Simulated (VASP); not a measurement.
Input of a VASP 6.6.1 run:

INCAR

```
ALGO = Normal ; EDIFF = 1E-8
ENCUT = 520 ; GGA = PE
ISIF = 2 ; ISMEAR = -1
LASPH = True ; LCHARG = False
LEFG = True ; LREAL = False
LWAVE = False ; NBANDS = 28
NELM = 60 ; PREC = Accurate
SIGMA = 0.05
```

KPOINTS

```
k-points
0
Gamma
  8 8 8
```

POSCAR

```
BaTiO3
1.0
    4.0365283808      0.0000000000      0.0000000000
    0.0000000000      2.8743838866      2.8832490314
    0.0000000000     -2.8743838866      2.8832490314
Ba Ti O
1 1 3
Direct
    0.0000000000      0.0000000000      0.0000000000
    0.5000000000      0.5079000000      0.5079000000
    0.0000000000      0.4921000000      0.4921000000
    0.5000000000      0.5025100000      0.9937100000
    0.5000000000      0.9937100000      0.5025100000
```

Potentials or basis: VASP PAW PBE potentials, release 64 (Ba_sv, Ti_sv, O).

Run with:

```bash
$ cat potpaw_PBE.64/Ba_sv/POTCAR potpaw_PBE.64/Ti_sv/POTCAR potpaw_PBE.64/O/POTCAR > POTCAR
$ mpirun -np 1 vasp_std > vasp.out
```

Task: Predict the largest force.

Result: 0.308 eV/Å.

Task: What does it give for the pressure?

Result: -2.7 GPa.

Electric field gradients, principal values (V/Å²):
```tsv
atom	least	middle	greatest (by size)
1 Ba	0.557	0.680	-1.237
2 Ti	2.640	2.887	-5.528
3 O	-13.377	-14.225	27.602
4 O	-13.370	-14.803	28.173
5 O	-13.370	-14.803	28.173
```

Caveat: without QUAD_EFG the Cq values of the log hold for a quadrupole moment of 1 mb, not for the nuclei.

Run time: the VASP run behind this (5 atoms in its input) needed 3.7 min of wall time on one MPI rank of Intel Xeon Platinum 8259CL (Skylake/Cascade Lake). The host was shared with other jobs, which can slow a run.
